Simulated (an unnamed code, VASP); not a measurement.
**Re: VASP beside the unnamed code**

```
Re
1.0
     2.77836    0.00000    0.00000
    -1.38918    2.40613    0.00000
     0.00000    0.00000    8.95010
Re
4
Cartesian
  0.0000 0.0000 0.0000
  0.0000 1.6041 2.2375
  0.0000 0.0000 4.4750
  1.3892 0.8020 6.7126
```

Alike in both runs: functional PBE; k mesh 18 × 18 × 6; occupations fermi-dirac, width 0.15 eV; no spin polarisation.

The unnamed code relaxed the structure, and its values are those at the end. VASP's run is a single point on that final structure, the one shown.

|  | VASP | unnamed code |
| --- | --- | --- |
| version | VASP 6.6.1 | unnamed code |
| potentials or method | VASP PAW PBE potentials, release 64 (Re) | scalar-relativistic, plane waves, PAW |
| plane-wave cutoff (eV) | 520 | 420 |
| valence electrons in the cell | 28 | 60 |

VASP gave:

```
gap on the k mesh at the Fermi level (eV) : none
pressure (GPa)                            : -0.5
```

Question: What did the unnamed code give for the same quantities?

Answer: gap on the k mesh at the Fermi level (eV): none; pressure (GPa): 0.0.

A gap of «none» marks a metal or a gap that the smearing closes. VASP's potentials hold 28 valence electrons a cell and the unnamed code's 60, so a difference there can come from the potentials and not from the codes.

Neither program's run includes spin-orbit coupling.

Cost of the runs:

- unnamed code: 40 s of wall time on 1 thread (processor not recorded), started by `dft run input.yaml --threads 1 --pin off --max-ram 1228MiB --backend cpu --events-out ev --progress --plain --runs-dir out`.

Each time is that of a single run on a shared host, so it is rough. The unnamed code's time covers its whole relaxation, of 5 steps. The unnamed code was a development build. These times show the scale of the cost.
